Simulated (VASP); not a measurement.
A run of VASP 6.6.1 is set up as follows.

Contents of INCAR:

```
PREC = Accurate
ENCUT = 400
EDIFF = 1E-6
ISMEAR = 0
SIGMA = 0.1
LREAL = False
LASPH = True
NELM = 120
ALGO = Normal
ISIF = 2
LWAVE = False
LCHARG = False
LDIPOL = True
IDIPOL = 3
DIPOL = 0.5 0.5 0.500
GGA = PE
IVDW = 12
NBANDS = 18
GGA_COMPAT = False
NELMDL = -8
```

The input KPOINTS:

```
Automatic mesh
0
Gamma
  6 6 1
```

The input POSCAR:

```
TePtSe
1.0
    3.6769881204      0.0000000000      0.0000000000
   -1.8384940602      3.1843651217      0.0000000000
    0.0000000000      0.0000000000     32.0000000000
Pt Se Te
1 1 1
Direct
    0.0000000000      0.0000000000      0.5014235733
    0.3333333333      0.6666666667      0.5480099413
    0.3333333333      0.6666666667      0.4505664854
```

Potentials or basis: VASP PAW PBE potentials, release 64 (Pt, Se, Te).

The run is started by

```sh
$ cat potpaw_PBE.64/Pt/POTCAR potpaw_PBE.64/Se/POTCAR potpaw_PBE.64/Te/POTCAR > POTCAR
$ mpirun -np 1 vasp_std > vasp.out
```

Q: What does it give for the band gap on the k mesh?

A: Zero (bands 11 and 12 overlap by 0.74 eV).

Q: Predict the largest force.

A: 0.028 eV/Å.

Forces in eV/Å, atoms in the order of the input:
```
Pt   0.000  0.000 -0.026
Se   0.000  0.000 -0.002
Te   0.000  0.000  0.028
```

Caveat: spin-orbit coupling is left out, which moves the levels of the heavy elements.

The PBE+D3(BJ) single point behind this (3 atoms in its input) took 78 s on one MPI rank of Intel Xeon 8481C. The host was shared with other jobs.
